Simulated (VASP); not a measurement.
# Si16C17 (a cell with a defect) in VASP: further runs

Si16C17 (a cell with a defect) is run at these levels: PBE; tasks: single point, relaxation of the atoms.

All numbers are computed with VASP 6.6.1; they aren't measurements. Logs are shortened: lines on timing, memory, paths and dates and some standing lists are left out, and cuts for length are marked.

**1. The cell of the first run**

The cell holds a defect, 33 atoms: a = 7.586 Å, b = 7.586 Å, c = 7.586 Å, α = 109.47°, β = 109.47°, γ = 109.47°.

**2. Single point, PBE**

INCAR

```
SYSTEM = Si16C17
PREC = Accurate
ENCUT = 520
EDIFF = 1E-6
ISMEAR = 0
SIGMA = 0.02
LREAL = Auto
LASPH = .True.
NELM = 80
ALGO = Normal
ISIF = 2
LWAVE = .False.
LCHARG = .True.
GGA = PE
LELF = .True.
LVHAR = .True.
NBANDS = 88
```

KPOINTS

```
Automatic mesh
0
Gamma
  2 2 2
  0.5 0.5 0.5
```

POSCAR

```
Si16C17
1.0
    4.3797259441      4.3797259441      4.3797259441
   -4.3797259441      4.3797259441     -4.3797259441
   -4.3797259441     -4.3797259441      4.3797259441
Si C
16 17
Direct
    0.2505715001     -0.0034981641     -0.0019840282
    0.2390488614      0.7377048339      0.2319436223
    0.4952655777      0.7468523240     -0.0031572752
    0.2417130692      0.4884347850      0.4902360393
    0.5021968333      0.5003372421      0.2498972570
    0.7501596086      0.5102932303      0.0053898350
    0.2474360300      0.2496900523      0.7457831932
    0.4936255208      0.2470747060      0.4947355217
    0.7539279951      0.2557448832      0.2672366981
    0.0095493418      0.2461509039     -0.0007084918
    0.4319513422     -0.0627305232      0.6798000692
    0.7459981610     -0.0012382053      0.5016952038
   -0.0011545243     -0.0014193810      0.2489772223
    0.7479257930      0.7519850653      0.7508121608
   -0.0112402010      0.7453991509      0.4954848837
   -0.0024194436      0.4981195234      0.7492606939
    0.4990972102      0.2489151180      0.2473408185
    0.4819293552     -0.0128272866      0.4699685611
    0.7474303282     -0.0017662064      0.2480325285
    0.4864695936      0.7296447405      0.7399034874
    0.7461470288      0.7490622797      0.4999525148
   -0.0010521206      0.7513811462      0.2505107657
    0.4974046385      0.4974525867     -0.0022444327
    0.7456269049      0.4952924059      0.7491179909
    0.0009496028      0.5029708544      0.5054468084
    0.2577883901      0.5000486396      0.2491485801
    0.8039368319      0.3027671176      0.0588561940
    0.0014055674      0.2515698503      0.7474901493
    0.2453591877      0.2449317637      0.4955223290
    0.0050403839     -0.0040791365      0.0029949363
    0.2357727431     -0.0049710873      0.7424884665
    0.2452692277      0.7447746826     -0.0089245310
    0.7016529206      0.1136799440     -0.1332602787
```

Potentials or basis: VASP PAW PBE potentials, release 64 (Si, C).

On the command line:

```bash
cat potpaw_PBE.64/Si/POTCAR potpaw_PBE.64/C/POTCAR > POTCAR
mpirun -np 1 vasp_std > vasp.out
```

OUTCAR:

```text
SYSTEM = Si16C17
   PREC = Accurate
   ENCUT = 520
   EDIFF = 1E-6
   ISMEAR = 0
   LREAL = Auto
   LASPH = .True.
   NELM = 80
   ISIF = 2
   GGA = PE

 ion  position               nearest neighbor table
   1  0.251  0.997  0.998-  30 1.87  32 1.88  17 1.90  31 1.90  10 3.04   2 3.05   3 3.06   8 3.08
                            16 3.09  13 3.11  15 3.11  14 3.11   9 3.12   5 3.12   7 3.13  11 3.13
   2  0.239  0.738  0.232-  18 1.85  32 1.86  26 1.90  22 1.91  11 2.78  16 2.99   6 3.03   3 3.04
                            10 3.05   1 3.05   5 3.10  13 3.11  12 3.14   4 3.14
   3  0.495  0.747  0.997-  32 1.88  20 1.89  23 1.90  19 1.91   2 3.04   6 3.04   1 3.06   7 3.08
                            16 3.08  14 3.09   5 3.09  13 3.12  12 3.13   4 3.14
   4  0.242  0.488  0.490-  20 1.86  29 1.87  26 1.90  25 1.90  11 2.80   9 3.03  13 3.03  10 3.04
                             8 3.06   7 3.06   5 3.10  16 3.12  14 3.14   3 3.14   2 3.14
   5  0.502  0.500  0.250-  26 1.85  21 1.88  17 1.89  23 1.89  15 3.01   6 3.05  10 3.05   9 3.08
                             8 3.09  12 3.09   3 3.09   2 3.10  14 3.10   4 3.10   1 3.12   7 3.12
   6  0.750  0.510  0.005-  22 1.86  23 1.87  27 1.88  24 1.90  13 3.02   2 3.03  15 3.04   3 3.04
                             5 3.05  14 3.07   7 3.11  16 3.12
   7  0.247  0.250  0.746-  28 1.88  29 1.88  31 1.90  23 1.90  10 3.04   4 3.06  13 3.08   3 3.08
                             8 3.08  16 3.09  12 3.11   6 3.11  11 3.12   5 3.12  15 3.12   1 3.13
   8  0.494  0.247  0.495-  29 1.88  18 1.89  17 1.90  24 1.91   9 3.02   4 3.06  13 3.06   1 3.08
                             7 3.08   5 3.09  11 3.10  12 3.10  16 3.12  14 3.13
   9  0.754  0.256  0.267-  25 1.85  27 1.86  17 1.87  19 1.89  16 2.99   8 3.02   4 3.03  15 3.04
                            12 3.04   5 3.08  13 3.11   1 3.12
  10  0.010  0.246  0.999-  30 1.90  27 1.90  26 1.90  28 1.91  33 1.92   1 3.04   4 3.04   7 3.04
                             2 3.05   5 3.05  14 3.06  13 3.08  12 3.08  16 3.11
  11  0.432  0.937  0.680-  33 1.72  31 1.84  18 1.88  20 1.91  15 2.76   2 2.78   4 2.80  12 3.09
                             8 3.10   7 3.12   1 3.13  14 3.15
  12  0.746  0.999  0.502-  21 1.89  18 1.90  28 1.91  19 1.93   9 3.04  14 3.07  15 3.07  10 3.08
                             5 3.09  11 3.09  16 3.09   8 3.10   7 3.11   3 3.13  13 3.13   2 3.14
  13  0.999  0.999  0.249-  29 1.87  30 1.88  22 1.88  19 1.90   6 3.02   4 3.03   8 3.06   7 3.08
[... 8 lines left out ...]
  18  0.482  0.987  0.470-   2 1.85  11 1.88   8 1.89  12 1.90
  19  0.747  0.998  0.248-   9 1.89  13 1.90   3 1.91  12 1.93
  20  0.486  0.730  0.740-   4 1.86   3 1.89  14 1.90  11 1.91
  21  0.746  0.749  0.500-  15 1.86   5 1.88  12 1.89  14 1.89
  22  0.999  0.751  0.251-   6 1.86  13 1.88  15 1.90   2 1.91
[... 8 lines left out ...]
  31  0.236  0.995  0.742-  11 1.84  15 1.88   7 1.90   1 1.90
  32  0.245  0.745  0.991-   2 1.86  16 1.86   3 1.88   1 1.88
  33  0.702  0.114  0.867-  27 1.38  11 1.72  10 1.92

  LATTYP: Found a body centered cubic cell.
 ALAT       =     8.7594518882

  Lattice vectors:

 A1 = (   4.3797259441,   4.3797259441,   4.3797259441)
 A2 = (  -4.3797259441,   4.3797259441,  -4.3797259441)
 A3 = (  -4.3797259441,  -4.3797259441,   4.3797259441)

Analysis of symmetry for initial positions (statically):
=====================================================================
 Subroutine PRICEL returns:
 Original cell was already a primitive cell.

 Routine SETGRP: Setting up the symmetry group for a
 body centered cubic supercell.

 Subroutine GETGRP returns: Found  1 space group operations
 (whereof  1 operations were pure point group operations)
 out of a pool of 48 trial point group operations.

The static configuration has the point symmetry C_1 .

Analysis of symmetry for dynamics (positions and initial velocities):
=====================================================================
 Subroutine PRICEL returns:
 Original cell was already a primitive cell.

 Routine SETGRP: Setting up the symmetry group for a
 body centered cubic supercell.

 Subroutine GETGRP returns: Found  1 space group operations
 (whereof  1 operations were pure point group operations)
 out of a pool of 48 trial point group operations.

The dynamic configuration has the point symmetry C_1 .

 Subroutine INISYM returns: Found  1 space group operations
 (whereof  1 operations are pure point group operations),
 and found     1 'primitive' translations

----------------------------------------------------------------------------------------

                                     Primitive cell

  volume of cell :     336.0476

  direct lattice vectors                    reciprocal lattice vectors
[... 83 lines left out ...]
 Grid dimensions read from file:
 generate k-points for:    2    2    2

 Generating k-lattice:

  Cartesian coordinates                     Fractional coordinates (reciprocal lattice)
     0.000000000  0.057081197  0.057081197     0.500000000  0.000000000  0.000000000
    -0.057081197  0.057081197  0.000000000     0.000000000  0.500000000  0.000000000
    -0.057081197  0.000000000  0.057081197     0.000000000  0.000000000  0.500000000

  Length of vectors
     0.080725003  0.080725003  0.080725003

  Shift w.r.t. Gamma in fractional coordinates (k-lattice)
     0.500000000  0.500000000  0.500000000

 Subroutine IBZKPT returns following result:
 ===========================================

 Found      4 irreducible k-points:

 Following reciprocal coordinates:
            Coordinates               Weight
  0.250000  0.250000  0.250000      2.000000
 -0.250000  0.250000  0.250000      2.000000
  0.250000 -0.250000  0.250000      2.000000
  0.250000  0.250000 -0.250000      2.000000
   k-points           NKPTS =      4   k-points in BZ     NKDIM =      4   number of bands    NBANDS=     88
   number of dos      NEDOS =    301   number of ions     NIONS =     33
   total plane-waves  NPLWV = 175616
   dimension x,y,z NGX =    56 NGY =   56 NGZ =   56
   dimension x,y,z NGXF=   112 NGYF=  112 NGZF=  112
   ions per type =              16  17
   NGX,Y,Z   is equivalent  to a cutoff of  12.27, 12.27, 12.27 a.u.
   NGXF,Y,Z  is equivalent  to a cutoff of  24.54, 24.54, 24.54 a.u.
 SYSTEM =  Si16C17
   PREC   = accura    normal or accurate (medium, high low for compatibility)
   ISTART =      0    job   : 0-new  1-cont  2-samecut
   ICHARG =      2    charge: 1-file 2-atom 10-const
   ISPIN  =      1    spin polarized calculation?
   LNONCOLLINEAR =      F non collinear calculations
   LSORBIT =      F    spin-orbit coupling
   LASPH  =      T    aspherical Exc in radial PAW
   ENCUT  =  520.0 eV  38.22 Ry    6.18 a.u.  14.10 14.10 14.10*2*pi/ulx,y,z
   NELM   =     80;   NELMIN=  2; NELMDL= -5     # of ELM steps
   EDIFF  = 0.1E-05   stopping-criterion for ELM
   LREAL  =      T    real-space projection
   EDIFFG = 0.1E-04   stopping-criterion for IOM
   NSW    =      0    number of steps for IOM
   IBRION =     -1    ionic relax: 0-MD 1-quasi-New 2-CG
   NFREE  =      0    steps in history (QN), initial steepest desc. (CG)
   ISIF   =      2    stress and relaxation
   ISYM   =      2    0-nonsym 1-usesym 2-fastsym
   POTIM  = 0.5000    time-step for ionic-motion
   TEBEG  =    0.0;   TEEND  =   0.0 temperature during run
   PSTRESS=    0.0 pullay stress
   NELECT =     132.0000    total number of electrons
   NUPDOWN=      -1.0000    fix difference up-down
   EMIN   =  10.00;   EMAX   =-10.00  energy-range for DOS
   EFERMI =   0.00;   METHOD = LEGACY
   ISMEAR =     0;   SIGMA  =   0.02  broadening in eV -4-tet -1-fermi 0-gaus
   EFERMI_NEDOS =   21; number of points for ismear=-14 and -15
   IALGO  =     38    algorithm
   IMIX   =      4    mixing-type and parameters
     AMIX     =   0.40;   BMIX     =  1.00
     AMIX_MAG =   1.60;   BMIX_MAG =  1.00
  volume/ion in A,a.u.               =      10.18        68.72
  Fermi-wavevector in a.u.,A,eV,Ry     =   1.198945  2.265677 19.557950  1.437469
  Thomas-Fermi vector in A             =   2.334821
   LORBIT       =      0    0 simple, 1 ext, 2 COOP (PROOUT), +10 PAW based schemes
   GGA     = PE    functional components
   LHFCALC =     F    Hartree Fock is set to
   AEXX    =    0.0000 exact exchange contribution
   IVDW    =     0    specifies the selected vdW correction
   LEPSILON=     F    determine dielectric tensor
   LRPA    =     F    only Hartree local field effects (RPA)
 non-spin polarized calculation
 Gauss-broadening in eV      SIGMA  =   0.02
  energy-cutoff  :      520.00
  volume of cell :      336.05
 maximum number of plane-waves:      9092
   NGX = 29   NGY = 29   NGZ = 29

 number of electron     131.9999999 magnetization

 Free energy of the ion-electron system (eV)
  ---------------------------------------------------
  ext. energy  EPLUGINS =         0.00000000
  ---------------------------------------------------
  free energy    TOTEN  =      -243.61874171 eV

  energy without entropy =     -243.61874171  energy(sigma->0) =     -243.61874171

 E-fermi :   9.2688     XC(G=0): -11.3997

 val. band max:        9.1657719515   @ k =   0.2500   0.2500  -0.2500
 cond. band min:       9.7787753049   @ k =   0.2500   0.2500   0.2500
 fundamental gap:      0.6130033535
 Fermi energy:         9.2688440882

 k-point     1 :       0.2500    0.2500    0.2500
  band No.  band energies     occupation
      1      -7.5402      2.00000
      2      -6.2637      2.00000
      3      -6.1203      2.00000
      4      -6.0962      2.00000
      5      -4.9852      2.00000
      6      -3.6745      2.00000
[... 313 lines left out ...]
     77      13.3910      0.00000
     78      13.4880      0.00000
 [bands above 78 left out]

------------------------ aborting loop because EDIFF is reached ----------------------------------------

  FORCE on cell =-STRESS in cart. coord.  units (eV):
  Direction    XX          YY          ZZ          XY          YZ          ZX
  --------------------------------------------------------------------------------------
  -------------------------------------------------------------------------------------
  Total       11.9382776     14.7893188     16.0076637     -3.5870596      8.9768413     -5.3721667
  in kB       56.9182393     70.5111754     76.3198901    -17.1020583     42.7989714    -25.6129299
  external PRESSURE =      67.9164349 kB  Pullay stress =       0.0000000 kB

 VOLUME and BASIS-vectors are now :
 -----------------------------------------------------------------------------
  energy-cutoff  :      520.00
  volume of cell :      336.05
      direct lattice vectors                 reciprocal lattice vectors
     4.379725944  4.379725944  4.379725944     0.000000000  0.114162394  0.114162394
    -4.379725944  4.379725944 -4.379725944    -0.114162394  0.114162394  0.000000000
    -4.379725944 -4.379725944  4.379725944    -0.114162394  0.000000000  0.114162394

 POSITION                                       TOTAL-FORCE (eV/Angst)
 -----------------------------------------------------------------------------------
     -7.63801      1.09080      1.10407        -0.020423     -0.039634     -0.019311
     -3.19983      3.26206     -1.16813        -0.034243     -0.009572      0.050215
     -5.46778      1.07424      3.26402         0.021771     -0.018217     -0.019898
     -3.22767      1.05075      1.06653         0.056260     -0.067004      0.001470
     -1.08634      3.29634      1.10263         0.004916     -0.007013      0.001373
      1.02694      5.49683      1.07416        -0.054199      0.069545     -0.021373
[... 25 lines left out ...]
     -6.52834     -0.00452      2.15294        -0.029679     -0.019628      0.018351
     -1.22092     -0.22515      6.37124        -0.096345      0.134564     -0.081652
 -----------------------------------------------------------------------------------
    total drift:                                0.003772      0.039579      0.020399

  FREE ENERGIE OF THE ION-ELECTRON SYSTEM (eV)
  ---------------------------------------------------
  free  energy   TOTEN  =      -243.6187417063 eV

  energy  without entropy=     -243.6187417063  energy(sigma->0) =     -243.61874171
```

Run time: 4.1 min. Hardware: 1 thread of Intel Xeon Platinum 8488C (Sapphire Rapids), shared host; peak memory 0.42 GiB.

Results:

```yaml
Free_energy: -243.6187 eV
Pressure: 6.8 GPa
Largest_force: 0.227 eV/Å
Band_gap_on_the_k_mesh: 0.61 eV
```

Forces in eV/Å, atoms in the order of the input:
```
Si  -0.020 -0.040 -0.019
Si  -0.034 -0.010  0.050
Si   0.022 -0.018 -0.020
Si   0.056 -0.067  0.001
Si   0.005 -0.007  0.001
Si  -0.054  0.070 -0.021
Si   0.037 -0.001  0.037
Si   0.011 -0.029  0.033
Si  -0.001  0.013 -0.058
Si   0.007  0.025 -0.050
Si   0.002 -0.098  0.153
Si   0.024  0.030 -0.010
Si   0.008  0.001 -0.026
Si   0.026 -0.026 -0.029
Si   0.010  0.005  0.013
Si   0.005  0.013  0.005
C   -0.006 -0.035 -0.005
C   -0.031 -0.025  0.095
C    0.014  0.017 -0.046
C    0.094 -0.098 -0.024
C    0.021  0.020 -0.001
C   -0.031  0.034  0.006
C    0.000  0.002  0.008
C    0.005  0.027 -0.007
C    0.025 -0.011 -0.012
C    0.013 -0.020  0.015
C   -0.161  0.159 -0.026
C    0.027  0.021  0.007
C    0.038 -0.030  0.022
C   -0.014 -0.016 -0.066
C    0.028 -0.020  0.038
C   -0.030 -0.020  0.018
C   -0.096  0.135 -0.082
```

Stress tensor (GPa, compression positive):
```
 5.69 -1.71 -2.56
-1.71  7.05  4.28
-2.56  4.28  7.63
```

**3. Single point, PBE**

INCAR

```
SYSTEM = Si16C17
PREC     = Accurate       ! precision mode
ENCUT    = 520            ! plane-wave cutoff, eV
EDIFF    = 1E-6           ! SCF threshold, eV
ISMEAR   = 0              ! smearing method
SIGMA    = 0.02           ! smearing width, eV
LREAL    = Auto         
LASPH    = .True.         ! aspherical terms in the spheres
NELM     = 80             ! most SCF steps
ALGO     = Normal         ! electronic algorithm
ISIF     = 2              ! what is computed and relaxed
LWAVE    = .False.        ! write WAVECAR
LCHARG   = .False.        ! write CHGCAR
GGA      = PE             ! functional
NBANDS   = 88             ! bands
```

KPOINTS is that of step 2.

POSCAR

```
Si16C17
1.0
    4.3797259441      4.3797259441      4.3797259441
   -4.3797259441      4.3797259441     -4.3797259441
   -4.3797259441     -4.3797259441      4.3797259441
Si C
16 17
Direct
    0.2472717503     -0.0030321532      0.0017223680
    0.2437653665      0.7429236536      0.2427358500
    0.4943729420      0.7447110942     -0.0003827865
    0.2381359047      0.4805365739      0.4878075768
    0.5024072346      0.5007371530      0.2511886620
    0.7554140470      0.5161901746      0.0043146535
    0.2526446892      0.2493835263      0.7476518033
    0.4971340736      0.2500453257      0.4979882367
    0.7490435570      0.2534717958      0.2540075599
    0.0110833419      0.2519482986     -0.0034587781
    0.4259360115     -0.0763883413      0.6877149480
    0.7502669213      0.0040676061      0.5053703196
   -0.0024316590     -0.0009938978      0.2487242384
    0.7458392470      0.7548192609      0.7500946502
   -0.0125379991      0.7455090893      0.4952783639
   -0.0004088155      0.5006705963      0.7485204649
    0.4984450004      0.2487499250      0.2476031637
    0.4893864427     -0.0051158452      0.4844913876
    0.7462221476     -0.0002796979      0.2461116320
    0.4794675573      0.7161798569      0.7380817981
    0.7457668680      0.7515375487      0.4998748844
    0.0009251720      0.7549873079      0.2535054737
    0.5012089861      0.4978345741      0.0004308489
    0.7488800765      0.5013790881      0.7483976262
   -0.0028491509      0.4994450630      0.4983453366
    0.2582654747      0.5004971836      0.2518866509
    0.7969535182      0.2999549553      0.0387107555
    0.0083670760      0.2560833747      0.7472352247
    0.2456189071      0.2404420992      0.4947711404
    0.0014738365     -0.0002327771      0.0029934521
    0.2345849976     -0.0072450880      0.7465977419
    0.2463872201      0.7471034813     -0.0022775398
    0.6977419453      0.1066864699     -0.1531504502
```

Potentials or basis: VASP PAW PBE potentials, release 64 (Si, C).

On the command line:

```bash
cat potpaw_PBE.64/Si/POTCAR potpaw_PBE.64/C/POTCAR > POTCAR
mpirun -np 1 vasp_std > vasp.out
```

Wall time 3.2 min (1 thread of Intel Xeon Platinum 8488C (Sapphire Rapids), shared host); peak memory 0.42 GiB.

It converged, with:

```
Free energy            : -243.5022 eV
Pressure               : 6.5 GPa
Largest force          : 0.528 eV/Å
Band gap on the k mesh : 0.81 eV
```

Forces in eV/Å, atoms in the order of the input:
```
Si   0.058  0.037 -0.007
Si   0.108  0.025 -0.116
Si   0.020  0.045 -0.065
Si  -0.021  0.059 -0.011
Si   0.004  0.012 -0.001
Si  -0.037 -0.051 -0.008
Si  -0.007 -0.036 -0.041
Si   0.049 -0.070  0.001
Si  -0.116 -0.040  0.089
Si   0.019 -0.016  0.053
Si   0.054  0.284 -0.144
Si   0.027 -0.063 -0.063
Si  -0.001  0.010  0.001
Si   0.058 -0.021  0.041
Si   0.003  0.022  0.011
Si   0.019 -0.020 -0.003
C    0.000 -0.007 -0.011
C    0.210 -0.102 -0.200
C   -0.003 -0.005  0.007
C   -0.025  0.143 -0.056
C    0.025  0.007  0.026
C    0.027 -0.010 -0.026
C   -0.009 -0.008 -0.054
C    0.034 -0.079  0.033
C   -0.030  0.011  0.045
C    0.031  0.025 -0.010
C   -0.286  0.037  0.268
C   -0.008 -0.084 -0.037
C   -0.026  0.004 -0.025
C    0.044  0.000  0.028
C    0.040  0.048 -0.014
C    0.082  0.020 -0.067
C   -0.344 -0.181  0.357
```

Stress tensor (GPa, compression positive):
```
 5.05 -2.82 -1.15
-2.82  7.96  4.24
-1.15  4.24  6.47
```

Levels at points of the mesh, in eV from the valence-band top:
```
           k point  band 62  band 63  band 64  band 65  band 66  band 67  band 68  band 69  band 70  band 71
(0.25, 0.25, 0.25)    -1.61    -1.60    -1.57    -1.39    -0.20     0.81     1.81     2.50     2.55     2.64
```

(Part 1 of 2 ends here.)
